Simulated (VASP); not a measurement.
Input of a VASP 6.6.1 run:

INCAR

```
PREC     = Accurate       # precision mode
ENCUT    = 500            # plane-wave cutoff, eV
EDIFF    = 1E-8           # SCF threshold, eV
ISMEAR   = 0              # smearing method
SIGMA    = 0.01           # smearing width, eV
LREAL    = F              # projectors in reciprocal space
LASPH    = T              # aspherical terms in the spheres
NELM     = 120            # most SCF steps
ALGO     = Normal         # electronic algorithm
ISIF     = 2              # what is computed and relaxed
LWAVE    = F              # write WAVECAR
LCHARG   = T              # write CHGCAR
GGA      = PE             # functional
NBANDS   = 11             # bands
IBRION   = 8              # ionic algorithm
NSW      = 1              # ionic steps
LEPSILON = T              # dielectric tensor by DFPT
GGA_COMPAT= F
```

Contents of KPOINTS:

```
regular mesh
0
Gamma
  10 10 10
```

File POSCAR:

```
Si
1.0
    0.0000000000      2.7350874632      2.7350874632
    2.7350874632      0.0000000000      2.7350874632
    2.7350874632      2.7350874632      0.0000000000
Si
2
Direct
    0.7500000000      0.7500000000      0.7500000000
    0.5000000000      0.5000000000      0.5000000000
```

Potentials or basis: VASP PAW PBE potentials, release 64 (Si).

The run is started by

```console
$ cat potpaw_PBE.64/Si/POTCAR > POTCAR
$ mpirun -np 1 vasp_std > vasp.out
```

What does it give for the electronic dielectric tensor (diagonal)?

13.39.

Predict the Born charges (mean of the diagonal).

Si +0.00 e.

Predict the highest phonon frequency at Γ.

502 cm⁻¹.

Phonon frequencies in cm⁻¹ (negative: imaginary):
| q point | frequencies |
| --- | --- |
| (0.000, 0.000, 0.000) | 0 0 0 502 502 502 |

Run time: the PBE phonon run behind this took 4 min (wall time) on one MPI rank of Intel Xeon (Emerald Rapids). The host was shared with other jobs.
